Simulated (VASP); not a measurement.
Set up this calculation in VASP 6.6.1, as the native input.

```
Task                   : single point
Functional             : LDA
Potentials or basis    : VASP PAW LDA potentials, release 64 (Cd, Te)
Cutoff                 : 500 eV
k mesh                 : 10 × 10 × 10
Occupations            : gaussian, width 0.02 eV
Spin                   : no spin polarisation
Dipole correction      : no
Further INCAR settings : ALGO = Normal; EDIFF = 1e-06; NBANDS = 16
```

The structure of CdTe lies in POSCAR:

```
CdTe
1.0
    0.0000000000      3.1057012541      3.1057012541
    3.1057012541      0.0000000000      3.1057012541
    3.1057012541      3.1057012541      0.0000000000
Cd Te
1 1
Direct
    0.0000000000      0.0000000000      0.0000000000
    0.7500000000      0.7500000000      0.7500000000
```

One way to write it, as run:

INCAR

```
SYSTEM = CdTe
  PREC = Accurate
  ENCUT = 500
  EDIFF = 1E-6
  ISMEAR = 0
  SIGMA = 0.02
  LREAL = .FALSE.
  LASPH = .TRUE.
  NELM = 120
  ALGO = Normal
  ISIF = 2
  LWAVE = .FALSE.
  LCHARG = .FALSE.
  GGA = CA
  NBANDS = 16
  GGA_COMPAT = .FALSE.
```

KPOINTS

```
regular mesh
0
G
  10 10 10
  0 0 0
```

Potentials or basis: VASP PAW LDA potentials, release 64 (Cd, Te).

Run with:

```sh
$ cat potpaw_LDA.64/Cd/POTCAR potpaw_LDA.64/Te/POTCAR > POTCAR
$ mpirun -np 1 vasp_std > vasp.out
```

Results of the run:

| Item | Value |
| --- | --- |
| Pressure | 5.8 GPa |
| Band gap on the k mesh | 0.95 eV |

Caveat: the cell stands under pressure; spin-orbit coupling is left out, which moves the levels of the heavy elements.

It took 16 s on 1 thread of Intel(R) Xeon(R) Processor (Emerald Rapids) (shared host), peak memory 0.18 GiB.
